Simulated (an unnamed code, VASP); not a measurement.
Al2Ru in VASP and in the unnamed code

File INCAR:

```
ALGO     = Normal         # electronic algorithm
EDIFF    = 1E-6           # SCF threshold, eV
ENCUT    = 520            # plane-wave cutoff, eV
GGA      = PS             # functional
ISIF     = 2              # what is computed and relaxed
ISMEAR   = 0              # smearing method
LASPH    = T              # aspherical terms in the spheres
LCHARG   = T              # write CHGCAR
LELF     = T              # ELF
LREAL    = F              # projectors in reciprocal space
LVHAR    = T            
LWAVE    = F              # write WAVECAR
NBANDS   = 29             # bands
NELM     = 60             # most SCF steps
PREC     = Accurate       # precision mode
SIGMA    = 0.03           # smearing width, eV
```

KPOINTS

```
k-points
0
Gamma
  10 10 10
```

The input POSCAR:

```
Al2Ru
1.0
    0.0000000000      4.1072774818      4.2535269682
    2.4210861652      0.0000000000      4.2535269682
    2.4210861652      4.1072774818      0.0000000000
Al Ru
4 2
Direct
    0.0789481736      0.4210518264      0.0789481736
    0.4210518264      0.0789481736      0.4210518264
    0.1710518264      0.8289481736      0.1710518264
    0.8289481736      0.1710518264      0.8289481736
    0.7500000000      0.7500000000      0.7500000000
    0.5000000000      0.5000000000      0.5000000000
```

Input for the unnamed code:

```yaml
crystal:
  lattice:
    - [0.0, 4.1072774818, 4.2535269682]
    - [2.4210861652, 0.0, 4.2535269682]
    - [2.4210861652, 4.1072774818, 0.0]
  atoms:
    - { symbol: Al, position: [0.0789481736, 0.4210518264, 0.0789481736] }
    - { symbol: Al, position: [0.4210518264, 0.0789481736, 0.4210518264] }
    - { symbol: Al, position: [0.1710518264, 0.8289481736, 0.1710518264] }
    - { symbol: Al, position: [0.8289481736, 0.1710518264, 0.8289481736] }
    - { symbol: Ru, position: [0.75, 0.75, 0.75] }
    - { symbol: Ru, position: [0.5, 0.5, 0.5] }
basis:
  ecutwfc: 420
kpoints:
  mp_grid: { grid: [10, 10, 10] }
hamiltonian:
  xc: pbesol
scf:
  occupations: { method: gaussian, width: 0.03 }
output:
  forces: true
  stress: true
  eigenvalues: true
```

Change from the starting cell: strain +0.030 along x and y, -0.030 along z, atoms carried along.

Alike in both runs: task single point; functional PBEsol; k mesh 10 × 10 × 10; occupations gaussian, width 0.03 eV; no spin polarisation.

```csv
,VASP,unnamed code
version,VASP 6.6.1,unnamed code
potentials or method,"VASP PAW PBE potentials, release 64 (Al, Ru_pv)","scalar-relativistic, plane waves, PAW"
plane-wave cutoff (eV),520,420
valence electrons in the cell,40,44
```

```csv
,VASP,unnamed code,unnamed code less VASP
gap on the k mesh at the Fermi level (eV),0.38,0.38,0.000
least direct gap on the mesh (eV),1.16,1.16,+0.001
pressure (GPa),-3.3,-3.4,-0.09
"traceless stress, the component that is largest in VASP (GPa)",9.96,9.90,-0.059
rms of the force components (eV/Å),0.100,0.100,0.0000
```

VASP's potentials were made for PBE, not for PBEsol. Atom by atom the forces differ by 0.000 eV/Å (rms over components). VASP's potentials hold 40 valence electrons a cell and the unnamed code's 44, so a difference there can come from the potentials and not from the codes.

Cost of the runs:

|  | VASP | unnamed code |
| --- | --- | --- |
| wall time | not given | 5.7 s |
| run on | 1 core | 2 threads |
| processor | AMD EPYC 9R14 (Zen 4) | Intel Xeon 6975P-C (Granite Rapids) |
| launch command | `mpirun -np 1 vasp_std > vasp.out` | `dft run input.yaml --threads 2 --pin off --max-ram 5120MiB --backend cpu --events-out ev --progress --plain --runs-dir out` |

Each time is that of a single run on a shared host, so it is rough. A time includes anything else that the run computed. The unnamed code was a development build. These times show the scale of the cost.
